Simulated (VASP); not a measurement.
# Ta4Ag4N3 (an interface model) in VASP: notebook, part 2 of 2

VASP 6.6.1. Earlier steps stand in the parts before.

**3. Single point, PBEsol**

Contents of INCAR:

```
  PREC = Accurate
  ENCUT = 520
  EDIFF = 1E-6
  ISMEAR = 1
  SIGMA = 0.1
  LREAL = F
  LASPH = T
  NELM = 120
  ALGO = Normal
  ISIF = 2
  LWAVE = F
  LCHARG = F
  LDIPOL = T
  IDIPOL = 3
  DIPOL = 0.5 0.5 0.467
  GGA = PS
  NBANDS = 62
  GGA_COMPAT = F
  NELMDL = -8
```

Contents of KPOINTS:

```
Automatic mesh
0
Gamma
  15 15 1
```

Contents of POSCAR:

```
Ta4Ag4N3
1.0
    2.9261087191      0.0000000000      0.0000000000
   -1.4630543596      2.5340844850      0.0000000000
    0.0000000000      0.0000000000     30.0020044732
Ta N Ag
4 3 4
Direct
    0.0000000000      0.0000000000      0.1999866377
    0.0000000000      0.0000000000      0.2952600822
    0.0000000000      0.0000000000      0.3911935687
    0.0000000000      0.0000000000      0.4868700425
    0.3333333333      0.6666666667      0.2483272237
    0.3333333333      0.6666666667      0.3432137946
    0.3333333333      0.6666666667      0.4382935848
    0.6666666667      0.3333333333      0.5668752413
    0.3333333333      0.6666666667      0.6440209150
    0.0000000000      0.0000000000      0.7210571684
    0.6666666667      0.3333333333      0.7972741072
```

Potentials or basis: VASP PAW PBE potentials, release 64 (Ta_pv, N, Ag).

Launch:

```console
> cat potpaw_PBE.64/Ta_pv/POTCAR potpaw_PBE.64/N/POTCAR potpaw_PBE.64/Ag/POTCAR > POTCAR
> mpirun -np 1 vasp_std > vasp.out
```

OUTCAR:

```text
PREC = Accurate
   ENCUT = 520
   EDIFF = 1E-6
   ISMEAR = 1
   LREAL = F
   LASPH = T
   NELM = 120
   ISIF = 2
   GGA = PS
   NELMDL = -8

 ion  position               nearest neighbor table
   1  0.000  0.000  0.200-   5 2.23   5 2.23   5 2.23   2 2.86
   2  0.000  0.000  0.295-   5 2.20   5 2.20   5 2.20   6 2.22   6 2.22   6 2.22   1 2.86   3 2.88

   3  0.000  0.000  0.391-   7 2.20   7 2.20   7 2.20   6 2.22   6 2.22   6 2.22   4 2.87   2 2.88

   4  0.000  0.000  0.487-   7 2.23   7 2.23   7 2.23   3 2.87   8 2.94   8 2.94   8 2.94
   5  0.333  0.667  0.248-   2 2.20   2 2.20   2 2.20   1 2.23   1 2.23   1 2.23
   6  0.333  0.667  0.343-   2 2.22   2 2.22   2 2.22   3 2.22   3 2.22   3 2.22
   7  0.333  0.667  0.438-   3 2.20   3 2.20   3 2.20   4 2.23   4 2.23   4 2.23
   8  0.667  0.333  0.567-   9 2.87   9 2.87   9 2.87   4 2.94   4 2.94   4 2.94
   9  0.333  0.667  0.644-  10 2.86  10 2.86  10 2.86   8 2.87   8 2.87   8 2.87
  10  0.000  0.000  0.721-  11 2.84  11 2.84  11 2.84   9 2.86   9 2.86   9 2.86
  11  0.667  0.333  0.797-  10 2.84  10 2.84  10 2.84

  LATTYP: Found a hexagonal cell.
 ALAT       =     2.9261087191
 C/A-ratio  =    10.2532090750

  Lattice vectors:

 A1 = (   2.9261087191,   0.0000000000,   0.0000000000)
 A2 = (  -1.4630543596,   2.5340844850,   0.0000000000)
 A3 = (   0.0000000000,   0.0000000000,  30.0020044732)

Analysis of symmetry for initial positions (statically):
=====================================================================
 Subroutine PRICEL returns:
 Original cell was already a primitive cell.

 Routine SETGRP: Setting up the symmetry group for a
 hexagonal supercell.

 Subroutine GETGRP returns: Found  6 space group operations
 (whereof  6 operations were pure point group operations)
 out of a pool of 24 trial point group operations.

The static configuration has the point symmetry C_3v.

Analysis of symmetry for dynamics (positions and initial velocities):
=====================================================================
 Subroutine PRICEL returns:
 Original cell was already a primitive cell.

 Routine SETGRP: Setting up the symmetry group for a
 hexagonal supercell.

 Subroutine GETGRP returns: Found  6 space group operations
 (whereof  6 operations were pure point group operations)
 out of a pool of 24 trial point group operations.

The dynamic configuration has the point symmetry C_3v.

 Subroutine INISYM returns: Found  6 space group operations
 (whereof  6 operations are pure point group operations),
 and found     1 'primitive' translations

----------------------------------------------------------------------------------------

                                     Primitive cell

  volume of cell :     222.4651

  direct lattice vectors                    reciprocal lattice vectors
     2.926108719  0.000000000  0.000000000     0.341750801  0.197309917  0.000000000
    -1.463054360  2.534084485  0.000000000     0.000000000  0.394619834  0.000000000
     0.000000000  0.000000000 30.002004473     0.000000000  0.000000000  0.033331106

  length of vectors
     2.926108719  2.926108719 30.002004473     0.394619834  0.394619834  0.033331106

  position of ions in fractional coordinates (direct lattice)
     0.000000000  0.000000000  0.199986638
     0.000000000  0.000000000  0.295260082
     0.000000000  0.000000000  0.391193569
[... 86 lines left out ...]
   ISTART =      0    job   : 0-new  1-cont  2-samecut
   ICHARG =      2    charge: 1-file 2-atom 10-const
   ISPIN  =      1    spin polarized calculation?
   LNONCOLLINEAR =      F non collinear calculations
   LSORBIT =      F    spin-orbit coupling
   LASPH  =      T    aspherical Exc in radial PAW
   ENCUT  =  520.0 eV  38.22 Ry    6.18 a.u.   5.44  5.44 55.78*2*pi/ulx,y,z
   NELM   =    120;   NELMIN=  2; NELMDL= -8     # of ELM steps
   EDIFF  = 0.1E-05   stopping-criterion for ELM
   LREAL  =      F    real-space projection
   EDIFFG = 0.1E-04   stopping-criterion for IOM
   NSW    =      0    number of steps for IOM
   IBRION =     -1    ionic relax: 0-MD 1-quasi-New 2-CG
   NFREE  =      0    steps in history (QN), initial steepest desc. (CG)
   ISIF   =      2    stress and relaxation
   ISYM   =      2    0-nonsym 1-usesym 2-fastsym
   POTIM  = 0.5000    time-step for ionic-motion
   TEBEG  =    0.0;   TEEND  =   0.0 temperature during run
   PSTRESS=    0.0 pullay stress
   NELECT =     103.0000    total number of electrons
   NUPDOWN=      -1.0000    fix difference up-down
   EMIN   =  10.00;   EMAX   =-10.00  energy-range for DOS
   EFERMI =   0.00;   METHOD = LEGACY
   ISMEAR =     1;   SIGMA  =   0.10  broadening in eV -4-tet -1-fermi 0-gaus
   EFERMI_NEDOS =   21; number of points for ismear=-14 and -15
   IALGO  =     38    algorithm
   IMIX   =      4    mixing-type and parameters
     AMIX     =   0.40;   BMIX     =  1.00
     AMIX_MAG =   1.60;   BMIX_MAG =  1.00
  volume/ion in A,a.u.               =      20.22       136.48
  Fermi-wavevector in a.u.,A,eV,Ry     =   1.266485  2.393309 21.823522  1.603984
  Thomas-Fermi vector in A             =   2.399683
   LORBIT       =      0    0 simple, 1 ext, 2 COOP (PROOUT), +10 PAW based schemes
   GGA     = PS    functional components
   LHFCALC =     F    Hartree Fock is set to
   AEXX    =    0.0000 exact exchange contribution
   IVDW    =     0    specifies the selected vdW correction
   LEPSILON=     F    determine dielectric tensor
   LRPA    =     F    only Hartree local field effects (RPA)
 non-spin polarized calculation
 Methfessel and Paxton  Order N= 1 SIGMA  =   0.10
  energy-cutoff  :      520.00
  volume of cell :      222.47
 maximum number of plane-waves:      6099
 NGX is ok and might be reduce to    24
   NGX = 11   NGY = 11   NGZ =111

 dipolmoment           0.000000      0.000000      0.203445 electrons x Angstroem

 number of electron     103.0000016 magnetization

 dipolmoment           0.000000      0.000000     -0.027257 electrons x Angstroem

 Free energy of the ion-electron system (eV)
  ---------------------------------------------------
  ext. energy  EPLUGINS =         0.00000000
  ---------------------------------------------------
  free energy    TOTEN  =       -94.57571084 eV

  energy without entropy =      -94.57821959  energy(sigma->0) =      -94.57654709

 E-fermi :   3.7845     XC(G=0):  -9.3590

 val. band max:        3.7366629127   @ k =   0.3333   0.1333   0.0000
 cond. band min:       3.8106616670   @ k =   0.4000   0.0667   0.0000
 fundamental gap:      0.0739987543
 Fermi energy:         3.7844869519

 k-point     1 :       0.0000    0.0000    0.0000
  band No.  band energies     occupation
      1     -31.6458      2.00000
      2     -31.3032      2.00000
      3     -30.9235      2.00000
      4     -30.7838      2.00000
      5     -30.5495      2.00000
      6     -30.5495      2.00000
[... 1549 lines left out ...]
     61       8.0015      0.00000
     62       8.1961      0.00000

 [... further k-points ...]

------------------------ aborting loop because EDIFF is reached ----------------------------------------

 vacuum level on the upper side and lower side of the slab       (xc-potential included)        -0.710         0.087

  FORCE on cell =-STRESS in cart. coord.  units (eV):
  Direction    XX          YY          ZZ          XY          YZ          ZX
  --------------------------------------------------------------------------------------
  -------------------------------------------------------------------------------------
  Total       -4.8024951     -4.8024951      0.3042196      0.0000000      0.0000000     -0.0000000
  in kB      -34.5872229    -34.5872229      2.1909679      0.0000000      0.0000000     -0.0000000
  external PRESSURE =     -22.3278259 kB  Pullay stress =       0.0000000 kB

 VOLUME and BASIS-vectors are now :
 -----------------------------------------------------------------------------
  energy-cutoff  :      520.00
  volume of cell :      222.47
      direct lattice vectors                 reciprocal lattice vectors
     2.926108719  0.000000000  0.000000000     0.341750801  0.197309917  0.000000000
    -1.463054360  2.534084485  0.000000000     0.000000000  0.394619834  0.000000000
     0.000000000  0.000000000 30.002004473     0.000000000  0.000000000  0.033331106

 POSITION                                       TOTAL-FORCE (eV/Angst)
 -----------------------------------------------------------------------------------
      0.00000      0.00000      6.00000        -0.000000      0.000000     -0.051512
      0.00000      0.00000      8.85839        -0.000000      0.000000     -0.006125
      0.00000      0.00000     11.73659        -0.000000      0.000000     -0.007905
      0.00000      0.00000     14.60708         0.000000      0.000000      0.051291
     -0.00000      1.68939      7.45031         0.000000      0.000000     -0.003023
     -0.00000      1.68939     10.29710         0.000000     -0.000000      0.001456
     -0.00000      1.68939     13.14969         0.000000      0.000000      0.026158
      1.46305      0.84469     17.00739        -0.000000      0.000000     -0.002256
     -0.00000      1.68939     19.32192         0.000000      0.000000     -0.004483
      0.00000      0.00000     21.63316         0.000000      0.000000      0.004580
      1.46305      0.84469     23.91982         0.000000      0.000000     -0.008181
 -----------------------------------------------------------------------------------
    total drift:                                0.000000     -0.000000     -0.002221

  FREE ENERGIE OF THE ION-ELECTRON SYSTEM (eV)
  ---------------------------------------------------
  free  energy   TOTEN  =       -94.5757108366 eV

  energy  without entropy=      -94.5782195919  energy(sigma->0) =      -94.57654709

 vacuum level on the upper side and lower side of the slab         7.903         8.729
```

Run time: 65 min. Hardware: 1 thread of Intel Xeon 8259CL, shared host; peak memory 0.56 GiB.

What came out:

| Quantity | Value |
| --- | --- |
| Free energy | -94.5757 eV |
| Largest force | 0.052 eV/Å |
| Band gap on the k mesh | zero (an odd number of electrons rules out a gap without spin polarisation) |

Forces in eV/Å, atoms in the order of the input:
```
Ta   0.000  0.000 -0.052
Ta   0.000  0.000 -0.006
Ta   0.000  0.000 -0.008
Ta   0.000  0.000  0.051
N    0.000  0.000 -0.003
N    0.000  0.000  0.001
N    0.000  0.000  0.026
Ag   0.000  0.000 -0.002
Ag   0.000  0.000 -0.004
Ag   0.000  0.000  0.005
Ag   0.000  0.000 -0.008
```

Caveat: the PAW data sets were made with another functional, which shifts forces and pressure a little; spin-orbit coupling is left out, which moves the levels of the heavy elements.

The gap in the log of VASP goes by the Fermi energy; the results here count the filled bands.